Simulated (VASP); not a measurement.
A run of VASP 6.6.1 is set up as follows.

INCAR

```
SYSTEM = MgO
ALGO = Normal
EDIFF = 1E-6
ENCUT = 600
GGA = PS
GGA_COMPAT = .False.
ISIF = 2
ISMEAR = 0
LASPH = .True.
LCHARG = .False.
LREAL = .False.
LWAVE = .False.
NBANDS = 11
NELM = 120
PREC = Accurate
SIGMA = 0.02
```

KPOINTS

```
k-points
0
Gamma
  8 8 8
  0 0 0
```

POSCAR

```
MgO
1.0
    0.0000000000      2.1284518581      2.0948612435
    2.1284518581      0.0000000000      2.0948612435
    2.1284518581      2.1284518581      0.0000000000
Mg O
1 1
Direct
    0.0000000000      0.0000000000      0.0000000000
    0.5000000000      0.5000000000      0.5000000000
```

Potentials or basis: VASP PAW PBE potentials, release 64 (Mg, O).

Launch:

```console
$ cat potpaw_PBE.64/Mg/POTCAR potpaw_PBE.64/O/POTCAR > POTCAR
$ mpirun -np 1 vasp_std > vasp.out
```

Task: Estimate the pressure.

Result: -2.9 GPa.

Task: Estimate the band gap on the k mesh.

Result: 4.47 eV.

Stress tensor (GPa, compression positive):
```
-3.88  0.00  0.00
 0.00 -3.88  0.00
 0.00  0.00 -0.82
```

Caveat: the cell differs from its parent crystal (strained cell); the PAW data sets were made with another functional, which shifts forces and pressure a little.

Timing: the PBEsol single point behind this (2 atoms in its input) needed 6.1 s of wall time on one MPI rank of Intel Xeon 8481C. The host was shared with other jobs.
